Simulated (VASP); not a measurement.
# Te (P1) in VASP: notebook

The runs below take Te through electric field gradients, with LDA.

Program: VASP 6.6.1. These are calculated values, not measurements. Logs are shortened: lines on timing, memory, paths and dates and some standing lists are left out, and cuts for length are marked.

### Step 1. The cell of the first run

The typed cell holds 3 atoms: a = 4.458 Å, b = 4.419 Å, c = 5.926 Å, α = 89.57°, β = 88.85°, γ = 119.13°.

### Step 2. Electric field gradients, LDA (equal xy, yz and zx shear strains of +2 %)

Input file INCAR:

```
ALGO = Normal ; EDIFF = 1E-8
ENCUT = 520 ; GGA = CA
ISIF = 2 ; ISMEAR = -1
LASPH = T ; LCHARG = F
LEFG = T ; LREAL = F
LWAVE = F ; NBANDS = 16
NELM = 100 ; PREC = Accurate
SIGMA = 0.08
```

Input file KPOINTS:

```
k-points
0
Gamma
  9 9 6
```

Input file POSCAR:

```
Te
1.0
    4.4579994587      0.0445799946      0.0445799946
   -2.1903923216      3.8384507840      0.0163174105
    0.0592500000      0.0592500000      5.9250000000
Te
3
Direct
    0.7450000000      0.0000000000      0.3333333333
    0.0000000000      0.7450000000      0.6666666667
    0.2550000000      0.2550000000      0.0000000000
```

Potentials or basis: VASP PAW LDA potentials, release 64 (Te).

On the command line:

```bash
$ cat potpaw_LDA.64/Te/POTCAR > POTCAR
$ mpirun -np 1 vasp_std > vasp.out
```

OUTCAR:

```text
EDIFF = 1E-8
   ENCUT = 520
   GGA = CA
   ISIF = 2
   ISMEAR = -1
   LASPH = T
   LREAL = F
   NELM = 100
   PREC = Accurate

 ion  position               nearest neighbor table
   1  0.745  0.000  0.333-   3 2.76   2 2.79   2 3.50   3 3.53   2 3.55   3 3.58
   2  0.000  0.745  0.667-   1 2.79   3 2.82   1 3.50   3 3.51   3 3.51   1 3.55
   3  0.255  0.255  0.000-   1 2.76   2 2.82   2 3.51   2 3.51   1 3.53   1 3.58

  LATTYP: Found a triclinic cell.
 ALAT       =     4.4970744545
 B/A-ratio  =     2.1433517765
 C/A-ratio  =     0.9914101448
 COS(alpha) =     0.0037458628
 COS(beta)  =     0.5129592076
 COS(gamma) =     0.6791166994

  Lattice vectors:

 A1 = (  -2.2676071371,  -3.8830307786,  -0.0608974051)
 A2 = (  -0.0179648155,  -7.6622315626,   5.8477851844)
 A3 = (  -4.4579994587,  -0.0445799946,  -0.0445799946)

Analysis of symmetry for initial positions (statically):
=====================================================================
 Subroutine PRICEL returns:
 Original cell was already a primitive cell.

 Routine SETGRP: Setting up the symmetry group for a
 triclinic supercell.

 Subroutine GETGRP returns: Found  1 space group operations
 (whereof  1 operations were pure point group operations)
 out of a pool of  2 trial point group operations.

The static configuration has the point symmetry C_1 .

Analysis of symmetry for dynamics (positions and initial velocities):
=====================================================================
 Subroutine PRICEL returns:
 Original cell was already a primitive cell.

 Routine SETGRP: Setting up the symmetry group for a
 triclinic supercell.

 Subroutine GETGRP returns: Found  1 space group operations
 (whereof  1 operations were pure point group operations)
 out of a pool of  2 trial point group operations.

The dynamic configuration has the point symmetry C_1 .

 Subroutine INISYM returns: Found  1 space group operations
 (whereof  1 operations are pure point group operations),
 and found     1 'primitive' translations

----------------------------------------------------------------------------------------

                                     Primitive cell

  volume of cell :     101.9459

  direct lattice vectors                    reciprocal lattice vectors
     4.457999459  0.044579995  0.044579995     0.223077772  0.127313086 -0.003503909
    -2.190392322  3.838450784  0.016317411    -0.002565039  0.259068950 -0.002565039
     0.059250000  0.059250000  5.925000000    -0.001671384 -0.001671384  0.168809799

  length of vectors
     4.458445236  4.419478386  5.925592470     0.256874661  0.259094345  0.168826347

  position of ions in fractional coordinates (direct lattice)
     0.745000000  0.000000000  0.333333333
     1.000000000  0.745000000  0.666666667
     0.255000000  0.255000000  1.000000000

  ion indices of the primitive-cell ions
   primitive index   ion index
                 1           1
                 2           2
                 3           3

----------------------------------------------------------------------------------------

 KPOINTS: k-points

Automatic generation of k-mesh.
 Grid dimensions read from file:
 generate k-points for:    9    9    6

 Generating k-lattice:

  Cartesian coordinates                     Fractional coordinates (reciprocal lattice)
     0.024786419  0.014145898 -0.000389323     0.111111111  0.000000000  0.000000000
    -0.000285004  0.028785439 -0.000285004     0.000000000  0.111111111  0.000000000
    -0.000278564 -0.000278564  0.028134966    -0.000000000 -0.000000000  0.166666667

  Length of vectors
     0.028541629  0.028788261  0.028137724

  Shift w.r.t. Gamma in fractional coordinates (k-lattice)
     0.000000000  0.000000000  0.000000000

 Subroutine IBZKPT returns following result:
 ===========================================

 Found    244 irreducible k-points:

 Following reciprocal coordinates:
            Coordinates               Weight
  0.000000  0.000000  0.000000      1.000000
  0.111111 -0.000000  0.000000      2.000000
  0.222222  0.000000  0.000000      2.000000
  0.333333  0.000000 -0.000000      2.000000
  0.444444  0.000000  0.000000      2.000000
  0.000000  0.111111 -0.000000      2.000000
[... 16 lines left out ...]
 -0.111111  0.222222  0.000000      2.000000
 -0.000000  0.333333 -0.000000      2.000000
 [... further k-points ...]
   k-points           NKPTS =    244   k-points in BZ     NKDIM =    244   number of bands    NBANDS=     16
   number of dos      NEDOS =    301   number of ions     NIONS =      3
   total plane-waves  NPLWV =  62208
   dimension x,y,z NGX =    36 NGY =   36 NGZ =   48
   dimension x,y,z NGXF=    72 NGYF=   72 NGZF=   96
   ions per type =               3
   NGX,Y,Z   is equivalent  to a cutoff of  13.42, 13.54, 13.47 a.u.
   NGXF,Y,Z  is equivalent  to a cutoff of  26.85, 27.08, 26.93 a.u.
 SYSTEM =  unknown system
   PREC   = accura    normal or accurate (medium, high low for compatibility)
   ISTART =      0    job   : 0-new  1-cont  2-samecut
   ICHARG =      2    charge: 1-file 2-atom 10-const
   ISPIN  =      1    spin polarized calculation?
   LNONCOLLINEAR =      F non collinear calculations
   LSORBIT =      F    spin-orbit coupling
   LASPH  =      T    aspherical Exc in radial PAW
   ENCUT  =  520.0 eV  38.22 Ry    6.18 a.u.   8.29  8.22 11.02*2*pi/ulx,y,z
   NELM   =    100;   NELMIN=  2; NELMDL= -5     # of ELM steps
   EDIFF  = 0.1E-07   stopping-criterion for ELM
   LREAL  =      F    real-space projection
   EDIFFG = 0.1E-06   stopping-criterion for IOM
   NSW    =      0    number of steps for IOM
   IBRION =     -1    ionic relax: 0-MD 1-quasi-New 2-CG
   NFREE  =      0    steps in history (QN), initial steepest desc. (CG)
   ISIF   =      2    stress and relaxation
   ISYM   =      2    0-nonsym 1-usesym 2-fastsym
   POTIM  = 0.5000    time-step for ionic-motion
   TEBEG  =    0.0;   TEEND  =   0.0 temperature during run
   PSTRESS=    0.0 pullay stress
   NELECT =      18.0000    total number of electrons
   NUPDOWN=      -1.0000    fix difference up-down
   EMIN   =  10.00;   EMAX   =-10.00  energy-range for DOS
   EFERMI =   0.00;   METHOD = LEGACY
   ISMEAR =    -1;   SIGMA  =   0.08  broadening in eV -4-tet -1-fermi 0-gaus
   EFERMI_NEDOS =   21; number of points for ismear=-14 and -15
   IALGO  =     38    algorithm
   IMIX   =      4    mixing-type and parameters
     AMIX     =   0.40;   BMIX     =  1.00
     AMIX_MAG =   1.60;   BMIX_MAG =  1.00
  volume/ion in A,a.u.               =      33.98       229.32
  Fermi-wavevector in a.u.,A,eV,Ry     =   0.918422  1.735567 11.476511  0.843500
  Thomas-Fermi vector in A             =   2.043502
   LORBIT       =      0    0 simple, 1 ext, 2 COOP (PROOUT), +10 PAW based schemes
   GGA     = CA    functional components
   LHFCALC =     F    Hartree Fock is set to
   AEXX    =    0.0000 exact exchange contribution
   IVDW    =     0    specifies the selected vdW correction
   LEPSILON=     F    determine dielectric tensor
   LRPA    =     F    only Hartree local field effects (RPA)
 non-spin polarized calculation
  energy-cutoff  :      520.00
  volume of cell :      101.95
 maximum number of plane-waves:      2761
 NGX is ok and might be reduce to    36

 number of electron      17.9999999 magnetization

 Free energy of the ion-electron system (eV)
  ---------------------------------------------------
  ext. energy  EPLUGINS =         0.00000000
  ---------------------------------------------------
  free energy    TOTEN  =       -11.28471300 eV

  energy without entropy =      -11.28227915  energy(sigma->0) =      -11.28349607

 E-fermi :   5.8812     XC(G=0):  -9.2786

 val. band max:        5.8451517993   @ k =   0.3333   0.3333   0.5000
 cond. band min:       6.3175067645   @ k =  -0.0000  -0.0000   0.5000
 fundamental gap:      0.4723549652
 Fermi energy:         5.8811654274

 k-point     1 :       0.0000    0.0000    0.0000
  band No.  band energies     occupation
      1      -8.0207      2.00000
      2      -4.6556      2.00000
      3      -4.5936      2.00000
      4       2.6109      2.00000
      5       2.8760      2.00000
      6       2.9055      2.00000
[... 433 lines left out ...]
      3      -4.3675      2.00000
      4       0.8786      2.00000
      5       1.5563      2.00000
      6       2.2209      2.00000
[... 8 lines left out ...]
     15      12.7764      0.00000
     16      13.4713      0.00000

 [... further k-points ...]

------------------------ aborting loop because EDIFF is reached ----------------------------------------

  FORCE on cell =-STRESS in cart. coord.  units (eV):
  Direction    XX          YY          ZZ          XY          YZ          ZX
  --------------------------------------------------------------------------------------
  -------------------------------------------------------------------------------------
  Total        0.0498157     -0.5088904      0.2279616      0.0624178     -0.6324166     -0.3800508
  in kB        0.7829011     -7.9977024      3.5826364      0.9809558     -9.9390365     -5.9728641
  external PRESSURE =      -1.2107216 kB  Pullay stress =       0.0000000 kB

 VOLUME and BASIS-vectors are now :
 -----------------------------------------------------------------------------
  energy-cutoff  :      520.00
  volume of cell :      101.95
      direct lattice vectors                 reciprocal lattice vectors
     4.457999459  0.044579995  0.044579995     0.223077772  0.127313086 -0.003503909
    -2.190392322  3.838450784  0.016317411    -0.002565039  0.259068950 -0.002565039
     0.059250000  0.059250000  5.925000000    -0.001671384 -0.001671384  0.168809799

 POSITION                                       TOTAL-FORCE (eV/Angst)
 -----------------------------------------------------------------------------------
      3.34096      0.05296      2.00821        -0.610398     -0.030207      0.106270
     -1.59234      2.89915      3.96216         0.277888     -0.364994      0.098574
      0.57824      0.99017      0.01553         0.332510      0.395201     -0.204844
 -----------------------------------------------------------------------------------
    total drift:                               -0.000029      0.000031     -0.000011

  FREE ENERGIE OF THE ION-ELECTRON SYSTEM (eV)
  ---------------------------------------------------
  free  energy   TOTEN  =       -11.2847130017 eV

  energy  without entropy=      -11.2822791451  energy(sigma->0) =      -11.28349607

 Electric field gradients (V/A^2)
---------------------------------------------------------------------
 ion       V_xx      V_yy      V_zz      V_xy      V_xz      V_yz
---------------------------------------------------------------------
   1     169.909  -400.313   230.404    12.318     7.608  -327.149
   2    -266.598    43.838   222.760  -248.914   314.990   190.137
   3    -260.550    30.030   230.520   255.962  -282.826   181.424
---------------------------------------------------------------------

 Electric field gradients after diagonalization (V/A^2)
 (convention: |V_zz| > |V_xx| > |V_yy|)
----------------------------------------------------------------------
 ion       V_xx      V_yy      V_zz     asymmetry (V_yy - V_xx)/ V_zz
----------------------------------------------------------------------
   1     369.467   170.174  -539.642       0.369
   2     393.069   181.303  -574.372       0.369
   3     375.191   178.204  -553.395       0.356
----------------------------------------------------------------------

           NMR quadrupolar parameters

 Cq : quadrupolar parameter    Cq=e*Q*V_zz/h
 eta: asymmetry parameters     (V_yy - V_xx)/ V_zz
 Q  : nuclear electric quadrupole moment in mb (millibarn)
----------------------------------------------------------------------
 ion       Cq(MHz)       eta       Q (mb)
----------------------------------------------------------------------
   1      -1.305       0.369       1.000
   2      -1.389       0.369       1.000
   3      -1.338       0.356       1.000
----------------------------------------------------------------------
```

Run time: 6.8 min. Hardware: 1 thread of Intel Xeon Platinum 8259CL at 2.50GHz (Skylake/Cascade Lake), shared host; peak memory 0.42 GiB.

Results:

```
Free energy                             : -11.2847 eV
Pressure                                : -0.1 GPa
Largest force                           : 0.620 eV/Å
Band gap on the k mesh                  : 0.08 eV
Largest electric field gradient by atom : Te -539.6, -574.4, -553.4 V/Å²
```

Forces on the atoms (eV/Å):
```
Te  -0.610 -0.030  0.106
Te   0.278 -0.365  0.099
Te   0.333  0.395 -0.205
```

Electric field gradients, principal values (V/Å²):
```csv
atom,least,middle,greatest (by size)
1 Te,170.174,369.467,-539.642
2 Te,181.303,393.069,-574.372
3 Te,178.204,375.191,-553.395
```

Caveat: the cell differs from its parent crystal (equal xy, yz and zx shear strains of +2 %); the smearing spreads over this small gap; without QUAD_EFG the Cq values of the log hold for a quadrupole moment of 1 mb, not for the nuclei; spin-orbit coupling is left out, which moves the levels of the heavy elements.

(Part 1 of 2 ends here.)

The gap in the log of VASP goes by the Fermi energy; the results here count the filled bands.